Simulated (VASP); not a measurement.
# W2SeS3 (an interface model) in VASP: single point with LDA

Aim: the single point of W2SeS3 (an interface model) with LDA.

Everything below comes from runs of VASP 6.6.1. Logs are shortened: lines on timing, memory, paths and dates and some standing lists are left out, and cuts for length are marked.

## 1. The cell of the first run

The cell holds layers of an interface, 6 atoms: a = 3.156 Å, b = 3.156 Å, c = 24.340 Å, α = 90.00°, β = 90.00°, γ = 120.00°.

## 2. Single point, LDA

INCAR reads:

```
PREC     = Accurate       # precision mode
ENCUT    = 400            # plane-wave cutoff, eV
EDIFF    = 1E-6           # SCF threshold, eV
ISMEAR   = 0              # smearing method
SIGMA    = 0.04           # smearing width, eV
LREAL    = F              # projectors in reciprocal space
LASPH    = T              # aspherical terms in the spheres
NELM     = 120            # most SCF steps
ALGO     = Normal         # electronic algorithm
ISIF     = 2              # what is computed and relaxed
LWAVE    = F              # write WAVECAR
LCHARG   = F              # write CHGCAR
LDIPOL   = T            
IDIPOL   = 3            
DIPOL    = 0.5 0.5 0.499
NBANDS   = 35             # bands
GGA_COMPAT= F            
NELMDL   = -8
```

KPOINTS reads:

```
regular mesh
0
Gamma
  12 12 1
```

POSCAR reads:

```
W2SeS3
1.0
    3.1555169384      0.0000000000      0.0000000000
   -1.5777584692      2.7327578307      0.0000000000
    0.0000000000      0.0000000000     24.3400000000
S W Se
3 2 1
Direct
    0.6666666667      0.3333333333      0.3085836271
    0.6666666667      0.3333333333      0.4359296786
    0.0000000000      0.0000000000      0.5599823085
    0.3333333333      0.6666666667      0.3722561074
    0.3333333333      0.6666666667      0.6231958965
    0.0000000000      0.0000000000      0.6934788403
```

Potentials or basis: VASP PAW LDA potentials, release 64 (S, W_sv, Se).

Run with:

```sh
$ cat potpaw_LDA.64/S/POTCAR potpaw_LDA.64/W_sv/POTCAR potpaw_LDA.64/Se/POTCAR > POTCAR
$ mpirun -np 1 vasp_std > vasp.out
```

OUTCAR:

```text
PREC = Accurate
   ENCUT = 400
   EDIFF = 1E-6
   ISMEAR = 0
   LREAL = F
   LASPH = T
   NELM = 120
   ISIF = 2
   NELMDL = -8

 ion  position               nearest neighbor table
   1  0.667  0.333  0.309-   4 2.39   4 2.39   4 2.39
   2  0.667  0.333  0.436-   4 2.39   4 2.39   4 2.39
   3  0.000  0.000  0.560-   5 2.38   5 2.38   5 2.38
   4  0.333  0.667  0.372-   1 2.39   1 2.39   1 2.39   2 2.39   2 2.39   2 2.39
   5  0.333  0.667  0.623-   3 2.38   3 2.38   3 2.38   6 2.50   6 2.50   6 2.50
   6  0.000  0.000  0.693-   5 2.50   5 2.50   5 2.50

  LATTYP: Found a hexagonal cell.
 ALAT       =     3.1555169384
 C/A-ratio  =     7.7134746779

  Lattice vectors:

 A1 = (   3.1555169384,   0.0000000000,   0.0000000000)
 A2 = (  -1.5777584692,   2.7327578307,   0.0000000000)
 A3 = (   0.0000000000,   0.0000000000,  24.3400000000)

Analysis of symmetry for initial positions (statically):
=====================================================================
 Subroutine PRICEL returns:
 Original cell was already a primitive cell.

 Routine SETGRP: Setting up the symmetry group for a
 hexagonal supercell.

 Subroutine GETGRP returns: Found  6 space group operations
 (whereof  6 operations were pure point group operations)
 out of a pool of 24 trial point group operations.

The static configuration has the point symmetry C_3v.

Analysis of symmetry for dynamics (positions and initial velocities):
=====================================================================
 Subroutine PRICEL returns:
 Original cell was already a primitive cell.

 Routine SETGRP: Setting up the symmetry group for a
 hexagonal supercell.

 Subroutine GETGRP returns: Found  6 space group operations
 (whereof  6 operations were pure point group operations)
 out of a pool of 24 trial point group operations.

The dynamic configuration has the point symmetry C_3v.

 Subroutine INISYM returns: Found  6 space group operations
 (whereof  6 operations are pure point group operations),
 and found     1 'primitive' translations

----------------------------------------------------------------------------------------

                                     Primitive cell

  volume of cell :     209.8902

  direct lattice vectors                    reciprocal lattice vectors
     3.155516938  0.000000000  0.000000000     0.316905287  0.182965353  0.000000000
    -1.577758469  2.732757831  0.000000000     0.000000000  0.365930705  0.000000000
     0.000000000  0.000000000 24.340000000     0.000000000  0.000000000  0.041084634

[... 97 lines left out ...]
   NUPDOWN=      -1.0000    fix difference up-down
   EMIN   =  10.00;   EMAX   =-10.00  energy-range for DOS
   EFERMI =   0.00;   METHOD = LEGACY
   ISMEAR =     0;   SIGMA  =   0.04  broadening in eV -4-tet -1-fermi 0-gaus
   EFERMI_NEDOS =   21; number of points for ismear=-14 and -15
   IALGO  =     38    algorithm
   IMIX   =      4    mixing-type and parameters
     AMIX     =   0.40;   BMIX     =  1.00
     AMIX_MAG =   1.60;   BMIX_MAG =  1.00
  volume/ion in A,a.u.               =      34.98       236.07
  Fermi-wavevector in a.u.,A,eV,Ry     =   1.028202  1.943020 14.384076  1.057200
  Thomas-Fermi vector in A             =   2.162187
   LORBIT       =      0    0 simple, 1 ext, 2 COOP (PROOUT), +10 PAW based schemes
   GGA     = CA    functional components
   LHFCALC =     F    Hartree Fock is set to
   AEXX    =    0.0000 exact exchange contribution
   IVDW    =     0    specifies the selected vdW correction
   LEPSILON=     F    determine dielectric tensor
   LRPA    =     F    only Hartree local field effects (RPA)
 non-spin polarized calculation
 Gauss-broadening in eV      SIGMA  =   0.04
  energy-cutoff  :      400.00
  volume of cell :      209.89
 maximum number of plane-waves:      3839
 NGX is ok and might be reduce to    24
   NGX = 11   NGY = 11   NGZ = 79

 dipolmoment           0.000000      0.000000      0.000030 electrons x Angstroem

 number of electron      51.9999992 magnetization

 dipolmoment           0.000000      0.000000     -0.032059 electrons x Angstroem

 Free energy of the ion-electron system (eV)
  ---------------------------------------------------
  ext. energy  EPLUGINS =         0.00000000
  ---------------------------------------------------
  free energy    TOTEN  =       -51.32911923 eV

  energy without entropy =      -51.32911923  energy(sigma->0) =      -51.32911923

 E-fermi :   1.5320     XC(G=0):  -6.2105

 val. band max:        1.1997763191   @ k =   0.0000   0.0000   0.0000
 cond. band min:       2.4145530772   @ k =   0.1667   0.1667   0.0000
 fundamental gap:      1.2147767580
 Fermi energy:         1.5319755638

 k-point     1 :       0.0000    0.0000    0.0000
  band No.  band energies     occupation
      1     -72.7789      2.00000
      2     -72.6969      2.00000
      3     -37.3195      2.00000
      4     -37.2826      2.00000
      5     -37.1315      2.00000
      6     -37.1315      2.00000
[... 711 lines left out ...]
     34       6.4165      0.00000
     35       6.5211      0.00000

------------------------ aborting loop because EDIFF is reached ----------------------------------------

 vacuum level on the upper side and lower side of the slab       (xc-potential included)        -0.474         0.151

  FORCE on cell =-STRESS in cart. coord.  units (eV):
  Direction    XX          YY          ZZ          XY          YZ          ZX
  --------------------------------------------------------------------------------------
  -------------------------------------------------------------------------------------
  Total        0.5016254      0.5016254      0.3716714      0.0000000     -0.0000000      0.0000000
  in kB        3.8291099      3.8291099      2.8371182      0.0000000     -0.0000000      0.0000000
  external PRESSURE =       3.4984460 kB  Pullay stress =       0.0000000 kB

 VOLUME and BASIS-vectors are now :
 -----------------------------------------------------------------------------
  energy-cutoff  :      400.00
  volume of cell :      209.89
      direct lattice vectors                 reciprocal lattice vectors
     3.155516938  0.000000000  0.000000000     0.316905287  0.182965353  0.000000000
    -1.577758469  2.732757831  0.000000000     0.000000000  0.365930705  0.000000000
     0.000000000  0.000000000 24.340000000     0.000000000  0.000000000  0.041084634

 POSITION                                       TOTAL-FORCE (eV/Angst)
 -----------------------------------------------------------------------------------
      1.57776      0.91092      7.51093        -0.000000      0.000000     -0.048230
      1.57776      0.91092     10.61053         0.000000      0.000000      0.047296
      0.00000      0.00000     13.62997         0.000000      0.000000     -0.050009
     -0.00000      1.82184      9.06071         0.000000     -0.000000     -0.001429
     -0.00000      1.82184     15.16859        -0.000000     -0.000000     -0.055932
      0.00000      0.00000     16.87927         0.000000      0.000000      0.108304
 -----------------------------------------------------------------------------------
    total drift:                                0.000000      0.000000     -0.000042

  FREE ENERGIE OF THE ION-ELECTRON SYSTEM (eV)
  ---------------------------------------------------
  free  energy   TOTEN  =       -51.3291192324 eV

  energy  without entropy=      -51.3291192324  energy(sigma->0) =      -51.32911923

 vacuum level on the upper side and lower side of the slab         5.928         6.557
```

OSZICAR:

```text
N       E                     dE             d eps       ncg     rms          rms(c)
DAV:   1     0.416319882886E+03    0.41632E+03   -0.24984E+04  1594   0.108E+03
DAV:   2    -0.253441673336E+02   -0.44166E+03   -0.43022E+03  1670   0.314E+02
[... 19 lines left out ...]
DAV:  22    -0.513290770872E+02   -0.19716E-04   -0.16437E-06  1147   0.353E-03    0.250E-03
DAV:  23    -0.513290844840E+02   -0.73968E-05   -0.18680E-07   989   0.167E-03    0.169E-03
DAV:  24    -0.513291069924E+02   -0.22508E-04   -0.14378E-06  1071   0.348E-03    0.103E-03
DAV:  25    -0.513291114691E+02   -0.44767E-05   -0.14436E-07  1033   0.123E-03    0.111E-03
DAV:  26    -0.513291144591E+02   -0.29900E-05   -0.90475E-08   918   0.831E-04    0.450E-04
DAV:  27    -0.513291189201E+02   -0.44610E-05   -0.26973E-07  1026   0.940E-04    0.373E-04
DAV:  28    -0.513291192324E+02   -0.31230E-06   -0.14727E-08   763   0.420E-04
   1 F= -.51329119E+02 E0= -.51329119E+02  d E =-.174042E-33
```

Wall time 4.1 min (1 thread of Intel Xeon 8481C, shared host); peak memory 0.28 GiB.

What came out:

```yaml
Free_energy: -51.3291 eV
Largest_force: 0.108 eV/Å
Band_gap_on_the_k_mesh: 1.21 eV (least direct gap 1.85 eV)
```

Forces in eV/Å, atoms in the order of the input:
```
S    0.000  0.000 -0.048
S    0.000  0.000  0.047
S    0.000  0.000 -0.050
W    0.000  0.000 -0.001
W    0.000  0.000 -0.056
Se   0.000  0.000  0.108
```

Caveat: spin-orbit coupling is left out, which moves the levels of the heavy elements.
